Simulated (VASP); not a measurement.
A run of VASP 6.6.1 is set up as follows.

The input INCAR:

```
PREC = Accurate
ENCUT = 500
EDIFF = 1E-6
ISMEAR = 0
SIGMA = 0.2
LREAL = False
LASPH = True
NELM = 120
ALGO = Normal
ISIF = 2
LWAVE = False
LCHARG = True
GGA = PE
LELF = True
LVHAR = True
NBANDS = 31
GGA_COMPAT = False
```

Contents of KPOINTS:

```
Automatic mesh
0
Gamma
  3 3 4
```

Contents of POSCAR:

```
Si7Mo
1.0
    5.1206889775     -0.0000000025      0.0000000000
   -2.5603444866      4.4346467406      0.0000000000
    0.0000000000      0.0000000000      5.1702291907
Si Mo
7 1
Direct
    0.4926632881      0.9853265762      0.0000000000
    0.4926632881      0.5073367119      0.0000000000
    0.0146734238      0.5073367119      0.0000000000
    0.3298393463      0.1649196731      0.5000000000
    0.8350803269      0.1649196731      0.5000000000
    0.8350803269      0.6701606537      0.5000000000
    0.3333333333      0.6666666667      0.5000000000
    0.0000000000      0.0000000000      0.0000000000
```

Potentials or basis: VASP PAW PBE potentials, release 64 (Si, Mo_sv).

Run with:

```sh
$ cat potpaw_PBE.64/Si/POTCAR potpaw_PBE.64/Mo_sv/POTCAR > POTCAR
$ mpirun -np 1 vasp_std > vasp.out
```

Task: Predict the band gap on the k mesh.

Result: Zero (bands 21 and 22 overlap by 1.10 eV).

Task: What does it give for the largest force?

Result: 0.040 eV/Å.

Forces in eV/Å, atoms in the order of the input:
```
Si   0.000  0.040  0.000
Si   0.035 -0.020  0.000
Si  -0.035 -0.020  0.000
Si  -0.010 -0.006  0.000
Si   0.010 -0.006  0.000
Si   0.000  0.011  0.000
Si   0.000  0.000  0.000
Mo   0.000  0.000  0.000
```

Caveat: the k points lie up to 0.47 Å⁻¹ apart, too coarse for converged energies and pressures of a metal.

The PBE single point behind this (8 atoms in its input) took 45 s (wall time) on one MPI rank of Intel Xeon 8481C. The host was shared with other jobs.
